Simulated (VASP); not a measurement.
# Ir (Fm-3m) in VASP: notebook, part 2 of 2

VASP 6.6.1. The steps go on from the part before.

**3. Single point, LDA**

This run uses another cell than the first one, of 13.84 Å³/atom.

Contents of INCAR:

```
SYSTEM = Ir
ALGO = Normal
EDIFF = 1E-6
ENCUT = 500
GGA = CA
GGA_COMPAT = .False.
ISIF = 2
ISMEAR = -1
LASPH = .True.
LCHARG = .True.
LELF = .True.
LREAL = .False.
LVHAR = .True.
LWAVE = .False.
NBANDS = 10
NELM = 120
PREC = Accurate
SIGMA = 0.08
```

Contents of KPOINTS:

```
k-points
0
Gamma
  18 18 18
  0 0 0
```

Contents of POSCAR:

```
Ir
1.0
    0.0000000000      1.9057020653      1.9057020653
    1.9057020653      0.0000000000      1.9057020653
    1.9057020653      1.9057020653      0.0000000000
Ir
1
Direct
    0.0000000000      0.0000000000      0.0000000000
```

Potentials or basis: VASP PAW LDA potentials, release 64 (Ir).

On the command line:

```
$ cat potpaw_LDA.64/Ir/POTCAR > POTCAR
$ mpirun -np 1 vasp_std > vasp.out
```

OUTCAR:

```text
SYSTEM = Ir
   EDIFF = 1E-6
   ENCUT = 500
   GGA = CA
   ISIF = 2
   ISMEAR = -1
   LASPH = .True.
   LREAL = .False.
   NELM = 120
   PREC = Accurate

 ion  position               nearest neighbor table
   1  0.000  0.000  0.000-

  LATTYP: Found a face centered cubic cell.
 ALAT       =     3.8114041306

  Lattice vectors:

 A1 = (   0.0000000000,   1.9057020653,   1.9057020653)
 A2 = (   1.9057020653,   0.0000000000,   1.9057020653)
 A3 = (   1.9057020653,   1.9057020653,   0.0000000000)

Analysis of symmetry for initial positions (statically):
=====================================================================
 Subroutine PRICEL returns:
 Original cell was already a primitive cell.

 Routine SETGRP: Setting up the symmetry group for a
 face centered cubic supercell.

 Subroutine GETGRP returns: Found 48 space group operations
 (whereof 48 operations were pure point group operations)
 out of a pool of 48 trial point group operations.

The static configuration has the point symmetry O_h .

Analysis of symmetry for dynamics (positions and initial velocities):
[... 160 lines left out ...]
 fundamental gap:      0.0094586285
 Fermi energy:        10.7177810460

 k-point     1 :       0.0000    0.0000    0.0000
  band No.  band energies     occupation
      1      -0.6427      2.00000
      2       6.6501      2.00000
      3       6.6501      2.00000
      4       6.6501      2.00000
      5       9.4725      2.00000
      6       9.4725      2.00000
      7      24.9962      0.00000
      8      30.6664      0.00000
      9      30.6664      0.00000
     10      30.6664      0.00000
[... 287 lines left out ...]
 k-point    24 :      -0.2222    0.0556    0.0000
  band No.  band energies     occupation
      1       1.6080      2.00000
      2       5.9806      2.00000
      3       7.1308      2.00000
      4       7.2231      2.00000
      5       9.1578      2.00000
      6      10.0554      1.99949
      7      24.9702      0.00000
      8      27.8158      0.00000
      9      32.9948      0.00000
     10      34.2271      0.00000

 [... further k-points ...]

------------------------ aborting loop because EDIFF is reached ----------------------------------------

  FORCE on cell =-STRESS in cart. coord.  units (eV):
  Direction    XX          YY          ZZ          XY          YZ          ZX
  --------------------------------------------------------------------------------------
  -------------------------------------------------------------------------------------
  Total        0.2222004      0.2222004      0.2222004      0.0000000      0.0000000      0.0000000
  in kB       25.7193738     25.7193738     25.7193738      0.0000000      0.0000000      0.0000000
  external PRESSURE =      25.7193738 kB  Pullay stress =       0.0000000 kB

 VOLUME and BASIS-vectors are now :
 -----------------------------------------------------------------------------
  energy-cutoff  :      500.00
  volume of cell :       13.84
      direct lattice vectors                 reciprocal lattice vectors
     0.000000000  1.905702065  1.905702065    -0.262370498  0.262370498  0.262370498
     1.905702065  0.000000000  1.905702065     0.262370498 -0.262370498  0.262370498
     1.905702065  1.905702065  0.000000000     0.262370498  0.262370498 -0.262370498

 POSITION                                       TOTAL-FORCE (eV/Angst)
 -----------------------------------------------------------------------------------
      0.00000      0.00000      0.00000         0.000000      0.000000      0.000000
 -----------------------------------------------------------------------------------
    total drift:                                0.000000     -0.000000     -0.000000

  FREE ENERGIE OF THE ION-ELECTRON SYSTEM (eV)
  ---------------------------------------------------
  free  energy   TOTEN  =       -10.3359862165 eV

  energy  without entropy=      -10.3170204798  energy(sigma->0) =      -10.32650335
```

stdout:

```text
POSCAR found type information on POSCAR Ir
 POSCAR found :  1 types and       1 ions
 scaLAPACK will be used
 LDA part: xc-table for (Slater(with rela. corr.)+CA(PZ))
 , standard interpolation
 POSCAR, INCAR and KPOINTS ok, starting setup
 FFT: planning ... GRIDC
 FFT: planning ... GRID_SOFT
 FFT: planning ... GRID
 WAVECAR not read
 entering main loop
```

Run time: 29 s. Hardware: 1 thread of Intel Xeon (Emerald Rapids), shared host; peak memory 0.14 GiB.

Results:

| Property | Result |
| --- | --- |
| Free energy | -10.3360 eV |
| Pressure | 2.6 GPa |
| Band gap on the k mesh | zero (an odd number of electrons rules out a gap without spin polarisation) |

Caveat: spin-orbit coupling is left out, which moves the levels of the heavy elements.

**4. Relaxation of cell and atoms, LDA, target pressure 130 GPa, at which the enthalpy is minimised**

Contents of INCAR:

```
  ALGO = Normal
  EDIFF = 1E-7
  EDIFFG = -0.005
  ENCUT = 500
  GGA_COMPAT = False
  IBRION = 2
  ISIF = 3
  ISMEAR = -1
  LASPH = True
  LCHARG = False
  LREAL = False
  LWAVE = False
  NELM = 120
  NELMIN = 4
  NSW = 32
  PREC = Accurate
  PSTRESS = 1300.0
  SIGMA = 0.08
```

Contents of KPOINTS:

```
k-points
0
Gamma
  18 18 18
```

Contents of POSCAR:

```
Ir
1.0
    0.0000000000      1.7842711251      1.7842711251
    1.7842711251      0.0000000000      1.7842711251
    1.7842711251      1.7842711251      0.0000000000
Ir
1
Direct
    0.0000000000      0.0000000000      0.0000000000
```

On the command line:

```
$ cat potpaw_LDA.64/Ir/POTCAR > POTCAR
$ mpirun -np 1 vasp_std > vasp.out
```

Run time: 24 s. Hardware: 1 thread of Intel Xeon 8481C, shared host; peak memory 0.14 GiB.

It converged, with:

```
Free energy                                                : -9.5018 eV
Relaxed volume                                             : 11.44 Å³/atom
Relaxed cell                                               : a = 2.529 Å, b = 2.529 Å, c = 2.529 Å, α = 60.00°, β = 60.00°, γ = 60.00°
Space group after relaxing (to 0.1 Å)                      : Fm-3m (No. 225)
Energy change on relaxing (the run minimises the enthalpy) : -63.1 meV/atom
Ionic steps                                                : 4
Pressure after relaxing                                    : 130.0 GPa
Band gap on the k mesh                                     : zero (an odd number of electrons rules out a gap without spin polarisation)
```

The path:
```csv
step,energy change (eV),largest force (eV/Å),pressure (GPa),volume (Å³)
1,0.0000,0.0000,136.59,11.36
2,-0.5175,0.0000,77.91,12.15
3,-0.0652,0.0000,129.77,11.44
4,-0.0631,0.0000,130.00,11.44
```

Final structure:
```xyz
1
Lattice="0.0000 1.7882 1.7882 1.7882 0.0000 1.7882 1.7882 1.7882 0.0000" Properties=species:S:1:pos:R:3 pbc="T T T"
Ir    0.0000    0.0000    0.0000
```

Levels at points of the mesh, in eV from the Fermi level:
```csv
k point,band 1,band 2,band 3,band 4,band 5,band 6,band 7,band 8
"(0.00, 0.00, 0.00)",-13.57,-5.45,-5.45,-5.45,-1.66,-1.66,13.60,20.50
"(0.50, 0.00, 0.00)",-10.70,-5.62,-5.62,-1.18,1.30,1.30,9.77,13.22
"(0.50, 0.50, 0.00)",-10.80,-10.12,1.30,1.88,2.14,2.14,12.74,12.74
```

Caveat: the cell is relaxed towards a set pressure, so the run minimises the enthalpy, not the energy; spin-orbit coupling is left out, which moves the levels of the heavy elements.

**5. The runs side by side**

| task | cell | gap on the mesh (eV) | pressure (GPa) |
| --- | --- | --- | --- |
| relaxation of cell and atoms | relaxed to 130 GPa from a = 2.525 Å, angles 60.0°, 1 atom | none | 130.0 |
| single point | a = 2.695 Å, angles 60.0°, 1 atom | none | 2.6 |
| relaxation of cell and atoms | relaxed to 130 GPa from a = 2.523 Å, angles 60.0°, 1 atom | none | 130.0 |

Alike in all rows: level LDA; potentials or basis VASP PAW LDA potentials, release 64 (Ir); no spin polarisation; k mesh 18 × 18 × 18; cutoff (eV) 500; smearing fermi-dirac 0.08 eV.

Caveats: spin-orbit coupling is left out, which moves the levels of the heavy elements; the cell is relaxed towards a set pressure, so the run minimises the enthalpy, not the energy (at least some runs).

Absolute energies hang on the potentials; compare differences alone.

The gap in the log of VASP goes by the Fermi energy; the results here count the filled bands.